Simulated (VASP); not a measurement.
# GaSb in VASP: notebook

Runs on GaSb. Level: PBE+D3(BJ). Tasks: single point.

Everything below comes from runs of VASP 6.6.1. Logs are shortened: lines on timing, memory, paths and dates and some standing lists are left out, and cuts for length are marked.

## Step 1: The cell of the first run

The cell holds a slab with vacuum, 2 atoms: a = 4.190 Å, b = 4.190 Å, c = 28.000 Å, α = 90.00°, β = 90.00°, γ = 120.00°.

## Step 2: Single point, PBE+D3(BJ)

Input file INCAR:

```
PREC = Accurate ; ENCUT = 400
EDIFF = 1E-6 ; ISMEAR = 0
SIGMA = 0.01 ; LREAL = F
LASPH = T ; NELM = 120
ALGO = Normal ; ISIF = 2
LWAVE = F ; LCHARG = F
LDIPOL = T ; IDIPOL = 3
DIPOL = 0.5 0.5 0.500 ; GGA = PE
IVDW = 12 ; NBANDS = 16
GGA_COMPAT = F ; NELMDL = -8
```

Input file KPOINTS:

```
Automatic mesh
0
Gamma
  9 9 1
```

Input file POSCAR:

```
GaSb
1.0
    4.1900000000      0.0000000000      0.0000000000
   -2.0950000000      3.6286464419      0.0000000000
    0.0000000000      0.0000000000     28.0000000000
Ga Sb
1 1
Direct
    0.3333333333      0.6666666667      0.5107857143
    0.6666666667      0.3333333333      0.4892142857
```

Potentials or basis: VASP PAW PBE potentials, release 64 (Ga_d, Sb).

On the command line:

```bash
cat potpaw_PBE.64/Ga_d/POTCAR potpaw_PBE.64/Sb/POTCAR > POTCAR
mpirun -np 1 vasp_std > vasp.out
```

OUTCAR:

```text
PREC = Accurate
   ENCUT = 400
   EDIFF = 1E-6
   ISMEAR = 0
   LREAL = F
   LASPH = T
   NELM = 120
   ISIF = 2
   GGA = PE
   IVDW = 12
   NELMDL = -8
 IVDW          = 12

 ion  position               nearest neighbor table
   1  0.333  0.667  0.511-   2 2.49   2 2.49   2 2.49
   2  0.667  0.333  0.489-   1 2.49   1 2.49   1 2.49

  LATTYP: Found a hexagonal cell.
 ALAT       =     4.1900000000
 C/A-ratio  =     6.6825775656

  Lattice vectors:

 A1 = (   4.1900000000,   0.0000000000,   0.0000000000)
 A2 = (  -2.0950000000,   3.6286464419,   0.0000000000)
 A3 = (   0.0000000000,   0.0000000000,  28.0000000000)

Analysis of symmetry for initial positions (statically):
=====================================================================
 Subroutine PRICEL returns:
 Original cell was already a primitive cell.

 Routine SETGRP: Setting up the symmetry group for a
 hexagonal supercell.

 Subroutine GETGRP returns: Found  6 space group operations
 (whereof  6 operations were pure point group operations)
 out of a pool of 24 trial point group operations.

The static configuration has the point symmetry C_3v.

Analysis of symmetry for dynamics (positions and initial velocities):
=====================================================================
 Subroutine PRICEL returns:
 Original cell was already a primitive cell.

 Routine SETGRP: Setting up the symmetry group for a
 hexagonal supercell.

 Subroutine GETGRP returns: Found  6 space group operations
 (whereof  6 operations were pure point group operations)
 out of a pool of 24 trial point group operations.

The dynamic configuration has the point symmetry C_3v.

 Subroutine INISYM returns: Found  6 space group operations
 (whereof  6 operations are pure point group operations),
 and found     1 'primitive' translations

----------------------------------------------------------------------------------------

                                     Primitive cell

  volume of cell :     425.7128

  direct lattice vectors                    reciprocal lattice vectors
     4.190000000  0.000000000  0.000000000     0.238663484  0.137792427  0.000000000
    -2.095000000  3.628646442  0.000000000     0.000000000  0.275584854  0.000000000
     0.000000000  0.000000000 28.000000000     0.000000000  0.000000000  0.035714286

  length of vectors
     4.190000000  4.190000000 28.000000000     0.275584854  0.275584854  0.035714286

  position of ions in fractional coordinates (direct lattice)
     0.333333333  0.666666667  0.510785714
     0.666666667  0.333333333  0.489214286

  ion indices of the primitive-cell ions
   primitive index   ion index
                 1           1
                 2           2

----------------------------------------------------------------------------------------

 KPOINTS: Automatic mesh

Automatic generation of k-mesh.
 Grid dimensions read from file:
 generate k-points for:    9    9    1

 Generating k-lattice:

  Cartesian coordinates                     Fractional coordinates (reciprocal lattice)
     0.026518165  0.015310270  0.000000000     0.111111111 -0.000000000  0.000000000
     0.000000000  0.030620539  0.000000000     0.000000000  0.111111111  0.000000000
     0.000000000  0.000000000  0.035714286     0.000000000  0.000000000  1.000000000

  Length of vectors
     0.030620539  0.030620539  0.035714286

  Shift w.r.t. Gamma in fractional coordinates (k-lattice)
     0.000000000  0.000000000  0.000000000

 Subroutine IBZKPT returns following result:
 ===========================================

 Found     12 irreducible k-points:

 Following reciprocal coordinates:
            Coordinates               Weight
  0.000000  0.000000  0.000000      1.000000
  0.111111 -0.000000  0.000000      6.000000
  0.222222  0.000000  0.000000      6.000000
  0.333333  0.000000  0.000000      6.000000
  0.444444  0.000000  0.000000      6.000000
  0.111111  0.111111  0.000000      6.000000
  0.222222  0.111111  0.000000     12.000000
  0.333333  0.111111  0.000000     12.000000
  0.444444  0.111111  0.000000      6.000000
  0.222222  0.222222  0.000000      6.000000
  0.333333  0.222222  0.000000     12.000000
  0.333333  0.333333  0.000000      2.000000
   k-points           NKPTS =     12   k-points in BZ     NKDIM =     12   number of bands    NBANDS=     16
   number of dos      NEDOS =    301   number of ions     NIONS =      2
   total plane-waves  NPLWV = 150528
   dimension x,y,z NGX =    28 NGY =   28 NGZ =  192
   dimension x,y,z NGXF=    56 NGYF=   56 NGZF=  384
   ions per type =               1   1
   NGX,Y,Z   is equivalent  to a cutoff of  11.11, 11.11, 11.40 a.u.
   NGXF,Y,Z  is equivalent  to a cutoff of  22.22, 22.22, 22.80 a.u.
 SYSTEM =  unknown system
   PREC   = accura    normal or accurate (medium, high low for compatibility)
   ISTART =      0    job   : 0-new  1-cont  2-samecut
   ICHARG =      2    charge: 1-file 2-atom 10-const
   ISPIN  =      1    spin polarized calculation?
   LNONCOLLINEAR =      F non collinear calculations
   LSORBIT =      F    spin-orbit coupling
   LASPH  =      T    aspherical Exc in radial PAW
   ENCUT  =  400.0 eV  29.40 Ry    5.42 a.u.   6.83  6.83 45.66*2*pi/ulx,y,z
   NELM   =    120;   NELMIN=  2; NELMDL= -8     # of ELM steps
   EDIFF  = 0.1E-05   stopping-criterion for ELM
   LREAL  =      F    real-space projection
   EDIFFG = 0.1E-04   stopping-criterion for IOM
   NSW    =      0    number of steps for IOM
   IBRION =     -1    ionic relax: 0-MD 1-quasi-New 2-CG
   NFREE  =      0    steps in history (QN), initial steepest desc. (CG)
   ISIF   =      2    stress and relaxation
   ISYM   =      2    0-nonsym 1-usesym 2-fastsym
   POTIM  = 0.5000    time-step for ionic-motion
   TEBEG  =    0.0;   TEEND  =   0.0 temperature during run
   PSTRESS=    0.0 pullay stress
   NELECT =      18.0000    total number of electrons
   NUPDOWN=      -1.0000    fix difference up-down
   EMIN   =  10.00;   EMAX   =-10.00  energy-range for DOS
   EFERMI =   0.00;   METHOD = LEGACY
   ISMEAR =     0;   SIGMA  =   0.01  broadening in eV -4-tet -1-fermi 0-gaus
   EFERMI_NEDOS =   21; number of points for ismear=-14 and -15
   IALGO  =     38    algorithm
   IMIX   =      4    mixing-type and parameters
     AMIX     =   0.40;   BMIX     =  1.00
     AMIX_MAG =   1.60;   BMIX_MAG =  1.00
  volume/ion in A,a.u.               =     212.86      1436.43
  Fermi-wavevector in a.u.,A,eV,Ry     =   0.570331  1.077769  4.425664  0.325277
  Thomas-Fermi vector in A             =   1.610339
   LORBIT       =      0    0 simple, 1 ext, 2 COOP (PROOUT), +10 PAW based schemes
   GGA     = PE    functional components
   LHFCALC =     F    Hartree Fock is set to
   AEXX    =    0.0000 exact exchange contribution
   IVDW    =    12    specifies the selected vdW correction
   LEPSILON=     F    determine dielectric tensor
   LRPA    =     F    only Hartree local field effects (RPA)
 non-spin polarized calculation
 Gauss-broadening in eV      SIGMA  =   0.01
  energy-cutoff  :      400.00
  volume of cell :      425.71
 maximum number of plane-waves:      7779
 NGX is ok and might be reduce to    28
   NGX = 13   NGY = 13   NGZ = 91

 dipolmoment           0.000000      0.000000      0.000000 electrons x Angstroem

 number of electron      18.0000008 magnetization

 dipolmoment           0.000000      0.000000     -0.039631 electrons x Angstroem

 Free energy of the ion-electron system (eV)
  ---------------------------------------------------
  ext. energy  EPLUGINS =         0.00000000
  ---------------------------------------------------
  free energy    TOTEN  =        -6.43158472 eV

  energy without entropy =       -6.43158472  energy(sigma->0) =       -6.43158472

 E-fermi :  -3.5605     XC(G=0):  -1.6431

 val. band max:       -3.6626527254   @ k =   0.0000   0.0000   0.0000
 cond. band min:      -2.3040760367   @ k =   0.3333   0.3333   0.0000
 fundamental gap:      1.3585766888
 Fermi energy:        -3.5604732057

 k-point     1 :       0.0000    0.0000    0.0000
  band No.  band energies     occupation
      1     -18.3805      2.00000
      2     -18.3194      2.00000
      3     -18.3194      2.00000
      4     -18.2685      2.00000
      5     -18.2685      2.00000
      6     -14.1548      2.00000
[... 8 lines left out ...]
     15       1.2003      0.00000
     16       1.6441      0.00000

 k-point     2 :       0.1111   -0.0000    0.0000
  band No.  band energies     occupation
      1     -18.3780      2.00000
      2     -18.3214      2.00000
      3     -18.3180      2.00000
      4     -18.2694      2.00000
      5     -18.2668      2.00000
      6     -14.0300      2.00000
[... 8 lines left out ...]
     15       1.3360      0.00000
     16       1.7196      0.00000

 k-point     3 :       0.2222    0.0000    0.0000
  band No.  band energies     occupation
      1     -18.3729      2.00000
      2     -18.3256      2.00000
      3     -18.3150      2.00000
      4     -18.2717      2.00000
      5     -18.2617      2.00000
      6     -13.6644      2.00000
[... 8 lines left out ...]
     15       2.1742      0.00000
     16       2.3241      0.00000

 k-point     4 :       0.3333    0.0000    0.0000
  band No.  band energies     occupation
      1     -18.3696      2.00000
      2     -18.3281      2.00000
      3     -18.3126      2.00000
      4     -18.2743      2.00000
      5     -18.2550      2.00000
      6     -13.1023      2.00000
[... 8 lines left out ...]
     15       2.9919      0.00000
     16       3.0807      0.00000

 k-point     5 :       0.4444    0.0000    0.0000
  band No.  band energies     occupation
      1     -18.3692      2.00000
      2     -18.3283      2.00000
      3     -18.3115      2.00000
      4     -18.2760      2.00000
      5     -18.2501      2.00000
      6     -12.5343      2.00000
[... 8 lines left out ...]
     15       3.4882      0.00000
     16       3.8256      0.00000

 k-point     6 :       0.1111    0.1111    0.0000
  band No.  band energies     occupation
      1     -18.3741      2.00000
      2     -18.3246      2.00000
      3     -18.3159      2.00000
      4     -18.2709      2.00000
      5     -18.2635      2.00000
      6     -13.7844      2.00000
[... 8 lines left out ...]
     15       1.7613      0.00000
     16       2.1855      0.00000

 k-point     7 :       0.2222    0.1111    0.0000
  band No.  band energies     occupation
      1     -18.3695      2.00000
      2     -18.3280      2.00000
      3     -18.3136      2.00000
      4     -18.2732      2.00000
      5     -18.2577      2.00000
      6     -13.3152      2.00000
[... 8 lines left out ...]
     15       2.2143      0.00000
     16       2.7084      0.00000

 k-point     8 :       0.3333    0.1111    0.0000
  band No.  band energies     occupation
      1     -18.3674      2.00000
      2     -18.3291      2.00000
      3     -18.3124      2.00000
      4     -18.2752      2.00000
      5     -18.2520      2.00000
      6     -12.7138      2.00000
[... 8 lines left out ...]
     15       3.1003      0.00000
     16       3.6012      0.00000

 k-point     9 :       0.4444    0.1111    0.0000
  band No.  band energies     occupation
      1     -18.3672      2.00000
      2     -18.3289      2.00000
      3     -18.3120      2.00000
      4     -18.2761      2.00000
      5     -18.2496      2.00000
      6     -12.3524      2.00000
[... 8 lines left out ...]
     15       3.8469      0.00000
     16       3.9978      0.00000

 k-point    10 :       0.2222    0.2222    0.0000
  band No.  band energies     occupation
      1     -18.3655      2.00000
      2     -18.3300      2.00000
      3     -18.3131      2.00000
      4     -18.2747      2.00000
      5     -18.2531      2.00000
      6     -12.7859      2.00000
[... 8 lines left out ...]
     15       2.7335      0.00000
     16       2.9456      0.00000

 k-point    11 :       0.3333    0.2222    0.0000
  band No.  band energies     occupation
      1     -18.3633      2.00000
      2     -18.3305      2.00000
      3     -18.3131      2.00000
      4     -18.2758      2.00000
      5     -18.2502      2.00000
      6     -12.2632      2.00000
[... 8 lines left out ...]
     15       3.6454      0.00000
     16       3.7950      0.00000

 k-point    12 :       0.3333    0.3333    0.0000
  band No.  band energies     occupation
      1     -18.3612      2.00000
      2     -18.3313      2.00000
      3     -18.3135      2.00000
      4     -18.2761      2.00000
      5     -18.2497      2.00000
      6     -12.0301      2.00000
[... 8 lines left out ...]
     15       3.5085      0.00000
     16       3.5685      0.00000

------------------------ aborting loop because EDIFF is reached ----------------------------------------

 vacuum level on the upper side and lower side of the slab       (xc-potential included)        -0.238         0.224

 Edisp (eV)   -0.30842

 E8    (eV) :    -0.1545

  FORCE on cell =-STRESS in cart. coord.  units (eV):
  Direction    XX          YY          ZZ          XY          YZ          ZX
  --------------------------------------------------------------------------------------
  -------------------------------------------------------------------------------------
  Total       3.02525     3.02525     0.26457    -0.00000     0.00000     0.00000
  in kB      11.38559    11.38559     0.99571    -0.00000     0.00000     0.00000
  external pressure =        7.92 kB  Pullay stress =        0.00 kB

 VOLUME and BASIS-vectors are now :
 -----------------------------------------------------------------------------
  energy-cutoff  :      400.00
  volume of cell :      425.71
      direct lattice vectors                 reciprocal lattice vectors
     4.190000000  0.000000000  0.000000000     0.238663484  0.137792427  0.000000000
    -2.095000000  3.628646442  0.000000000     0.000000000  0.275584854  0.000000000
     0.000000000  0.000000000 28.000000000     0.000000000  0.000000000  0.035714286

 POSITION                                       TOTAL-FORCE (eV/Angst)
 -----------------------------------------------------------------------------------
     -0.00000      2.41910     14.30200        -0.000000     -0.000000      0.534052
      2.09500      1.20955     13.69800         0.000000      0.000000     -0.534052
 -----------------------------------------------------------------------------------
    total drift:                               -0.000004      0.000003     -0.000744

  FREE ENERGIE OF THE ION-ELECTRON SYSTEM (eV)
  ---------------------------------------------------
  free  energy   TOTEN  =        -6.7400051506 eV

  energy  without entropy=       -6.7400051506  energy(sigma->0) =       -6.74000515

 vacuum level on the upper side and lower side of the slab         0.979         1.453
```

It took 2 min on 1 thread of Intel Xeon (Emerald Rapids), shared host; peak memory 0.38 GiB.

What came out:

* Free energy: -6.7400 eV
* Largest force: 0.534 eV/Å
* Band gap on the k mesh: 1.36 eV (least direct gap 1.37 eV)
* Dispersion energy per atom: -0.154 eV

Forces on the atoms (eV/Å):
```
Ga   0.000  0.000  0.534
Sb   0.000  0.000 -0.534
```

Caveat: spin-orbit coupling is left out, which moves the levels of the heavy elements.

## Step 3: Single point, PBE+D3(BJ)

This run uses another cell than the first one.

Input file INCAR:

```
PREC     = Accurate       # precision mode
ENCUT    = 400            # plane-wave cutoff, eV
EDIFF    = 1E-6           # SCF threshold, eV
ISMEAR   = 0              # smearing method
SIGMA    = 0.01           # smearing width, eV
LREAL    = False          # projectors in reciprocal space
LASPH    = True           # aspherical terms in the spheres
NELM     = 120            # most SCF steps
ALGO     = Normal         # electronic algorithm
ISIF     = 2              # what is computed and relaxed
LWAVE    = False          # write WAVECAR
LCHARG   = True           # write CHGCAR
LDIPOL   = True         
IDIPOL   = 3            
DIPOL    = 0.5 0.5 0.500
GGA      = PE             # functional
IVDW     = 12             # dispersion correction
LELF     = True           # ELF
LVHAR    = True         
LVACPOTAV= True         
NBANDS   = 16             # bands
GGA_COMPAT= False        
NELMDL   = -8
```

KPOINTS is that of step 2.

Input file POSCAR:

```
GaSb
1.0
    4.5260000000      0.0000000000      0.0000000000
   -2.2630000000      3.9196309775      0.0000000000
    0.0000000000      0.0000000000     28.0000000000
Ga Sb
1 1
Direct
    0.3333333333      0.6666666667      0.5134821429
    0.6666666667      0.3333333333      0.4865178571
```

Potentials or basis: VASP PAW PBE potentials, release 64 (Ga_d, Sb).

On the command line:

```bash
cat potpaw_PBE.64/Ga_d/POTCAR potpaw_PBE.64/Sb/POTCAR > POTCAR
mpirun -np 1 vasp_std > vasp.out
```

Run time: 2.7 min. Hardware: 1 thread of Intel Xeon 8481C, shared host; peak memory 0.42 GiB.

Results (log left out):

```yaml
Free_energy: -6.7828 eV
Largest_force: 0.304 eV/Å
Band_gap_on_the_k_mesh: 0.52 eV (least direct gap 0.55 eV)
Dispersion_energy_per_atom: -0.128 eV
```

Forces in eV/Å, atoms in the order of the input:
```
Ga   0.000  0.000 -0.304
Sb   0.000  0.000  0.304
```

Levels at points of the mesh, in eV from the valence-band top:
```
           k point  band 7  band 8  band 9  band 10  band 11  band 12
(0.00, 0.00, 0.00)   -2.55   -0.03   -0.03     0.52     2.92     4.03
```

Caveat: semilocal functionals underestimate gaps, and a narrow one can read as zero; spin-orbit coupling is left out, which moves the levels of the heavy elements.

## Step 4: Single point, PBE+D3(BJ)

This run uses another cell than the first one.

Input file INCAR:

```
SYSTEM = GaSb
  PREC = Accurate
  ENCUT = 400
  EDIFF = 1E-6
  ISMEAR = 0
  SIGMA = 0.01
  LREAL = .FALSE.
  LASPH = .TRUE.
  NELM = 120
  ALGO = Normal
  ISIF = 2
  LWAVE = .FALSE.
  LCHARG = .FALSE.
  LDIPOL = .TRUE.
  IDIPOL = 3
  DIPOL = 0.5 0.5 0.500
  GGA = PE
  IVDW = 12
  NBANDS = 16
  GGA_COMPAT = .FALSE.
  NELMDL = -8
```

Input file KPOINTS:

```
regular mesh
0
G
  9 9 1
  0 0 0
```

Input file POSCAR:

```
GaSb
1.0
    4.5260000000      0.0000000000      0.0000000000
   -2.2630000000      3.9196309775      0.0000000000
    0.0000000000      0.0000000000     28.0000000000
Ga Sb
1 1
Direct
    0.3333333333      0.6666666667      0.5107857143
    0.6666666667      0.3333333333      0.4892142857
```

On the command line:

```bash
cat potpaw_PBE.64/Ga_d/POTCAR potpaw_PBE.64/Sb/POTCAR > POTCAR
mpirun -np 1 vasp_std > vasp.out
```

Run time: 2.7 min. Hardware: 1 thread of Intel Xeon (Emerald Rapids), shared host; peak memory 0.42 GiB.

The run converged. Its results:

```
Free energy                : -6.7977 eV
Largest force              : 0.085 eV/Å
Band gap on the k mesh     : 0.08 eV (least direct gap 0.41 eV)
Dispersion energy per atom : -0.129 eV
```

Forces on the atoms (eV/Å):
```
Ga   0.000  0.000  0.085
Sb   0.000  0.000 -0.085
```

Levels at points of the mesh, in eV from the valence-band top:
| k point | band 6 | band 7 | band 8 | band 9 | band 10 | band 11 | band 12 | band 13 |
| --- | --- | --- | --- | --- | --- | --- | --- | --- |
| (0.00, 0.00, 0.00) | -9.69 | -2.38 | -0.33 | -0.33 | 0.08 | 3.15 | 3.86 | 3.86 |

Caveat: semilocal functionals underestimate gaps, and a narrow one can read as zero; spin-orbit coupling is left out, which moves the levels of the heavy elements.

## Step 5: The runs side by side

| cell | gap on the mesh (eV) | largest force (eV/Å) |
| --- | --- | --- |
| a = 4.190, b = 4.190, c = 28.000 Å, angles 90.0, 90.0, 120.0°, 2 atoms, atomic positions A | 1.36 | 0.53 |
| a = 4.526, b = 4.526, c = 28.000 Å, angles 90.0, 90.0, 120.0°, 2 atoms, atomic positions B | 0.52 | 0.30 |
| a = 4.526, b = 4.526, c = 28.000 Å, angles 90.0, 90.0, 120.0°, 2 atoms, atomic positions A | 0.08 | 0.08 |

Alike in all rows: task single point; level PBE+D3(BJ); potentials or basis VASP PAW PBE potentials, release 64 (Ga_d, Sb); no spin polarisation; k mesh 9 × 9 × 1; cutoff (eV) 400; smearing gaussian 0.01 eV.

Caveats: spin-orbit coupling is left out, which moves the levels of the heavy elements; semilocal functionals underestimate gaps, and a narrow one can read as zero (at least some runs).

Absolute energies hang on the potentials; compare differences alone.
